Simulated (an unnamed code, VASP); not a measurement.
# One calculation of La3ScAs4, two programs

File INCAR:

```
SYSTEM = La3ScAs4
PREC     = Accurate       ! precision mode
ENCUT    = 520            ! plane-wave cutoff, eV
EDIFF    = 1E-7           ! SCF threshold, eV
ISMEAR   = -1             ! smearing method
SIGMA    = 0.02           ! smearing width, eV
LREAL    = .False.        ! projectors in reciprocal space
LASPH    = .True.         ! aspherical terms in the spheres
NELM     = 100            ! most SCF steps
ALGO     = Normal         ! electronic algorithm
ISIF     = 2              ! what is computed and relaxed
LWAVE    = .False.        ! write WAVECAR
LCHARG   = .False.        ! write CHGCAR
GGA      = PE             ! functional
NBANDS   = 42             ! bands
```

Contents of KPOINTS:

```
regular mesh
0
Gamma
  4 4 4
  0 0 0
```

POSCAR

```
La3ScAs4
1.0
    6.0615536798      0.0000000000      0.0000000000
    0.0000000000      6.0615536798      0.0000000000
    0.0000000000      0.0000000000      6.0615536798
Sc As La
1 4 3
Direct
    0.0000000000      0.0000000000      0.0000000000
    0.5000000000      0.5000000000      0.5000000000
    0.0000000000      0.0000000000      0.5000000000
    0.0000000000      0.5000000000      0.0000000000
    0.5000000000      0.0000000000      0.0000000000
    0.5000000000      0.5000000000      0.0000000000
    0.5000000000      0.0000000000      0.5000000000
    0.0000000000      0.5000000000      0.5000000000
```

Input for the unnamed code:

```yaml
crystal:
  lattice:
    - [6.0615536798, 0.0, 0.0]
    - [0.0, 6.0615536798, 0.0]
    - [0.0, 0.0, 6.0615536798]
  atoms:
    - { symbol: Sc, position: [0.0, 0.0, 0.0] }
    - { symbol: As, position: [0.5, 0.5, 0.5] }
    - { symbol: La, position: [0.5, 0.5, 0.0] }
    - { symbol: As, position: [0.0, 0.0, 0.5] }
    - { symbol: La, position: [0.5, 0.0, 0.5] }
    - { symbol: As, position: [0.0, 0.5, 0.0] }
    - { symbol: La, position: [0.0, 0.5, 0.5] }
    - { symbol: As, position: [0.5, 0.0, 0.0] }
kpoints:
  mp_grid: { grid: [4, 4, 4] }
  band_path:
    path:
      - [0.0, 0.0, 0.0]
      - [0.0, 0.5, 0.0]
      - [0.5, 0.5, 0.0]
      - [0.5, 0.5, 0.5]
      - [0.0, 0.1, 0.0]
      - [0.0, 0.2, 0.0]
    npoints: 1
hamiltonian:
  xc: pbe
scf:
  occupations: { method: fermi_dirac, width: 0.02 }
  n_extra_bands: 6
output:
  forces: true
  stress: true
  eigenvalues: true
```

Alike in both runs: task single point; functional PBE; k mesh 4 × 4 × 4; occupations fermi-dirac, width 0.02 eV; no spin polarisation.

|  | VASP | unnamed code |
| --- | --- | --- |
| version | VASP 6.6.1 | unnamed code |
| potentials or method | VASP PAW PBE potentials, release 64 (Sc_sv, As, La) | plane waves, PAW |
| plane-wave cutoff (eV) | 520 | 420 |
| valence electrons in the cell | 64 | 104 |

```tsv
	VASP	unnamed code	unnamed code less VASP
pressure (GPa)	-0.1	-0.1	+0.02
```

With one functional, cell and mesh, what is left measures potentials, basis and numerics. VASP's potentials hold 64 valence electrons a cell and the unnamed code's 104, so a difference there can come from the potentials and not from the codes.

Neither program's run includes spin-orbit coupling.

Run times:

- unnamed code: 7.6 s of wall time on 2 threads of an Arm Neoverse V1, started by `dft run input.yaml --threads 2 --pin off --max-ram 3686MiB --backend cpu --events-out ev --progress --plain --runs-dir out`.

Each time is that of a single run on a shared host, so it is rough. A run may also have computed things that aren't shown. The unnamed code was a development build. These times show the scale of the cost.
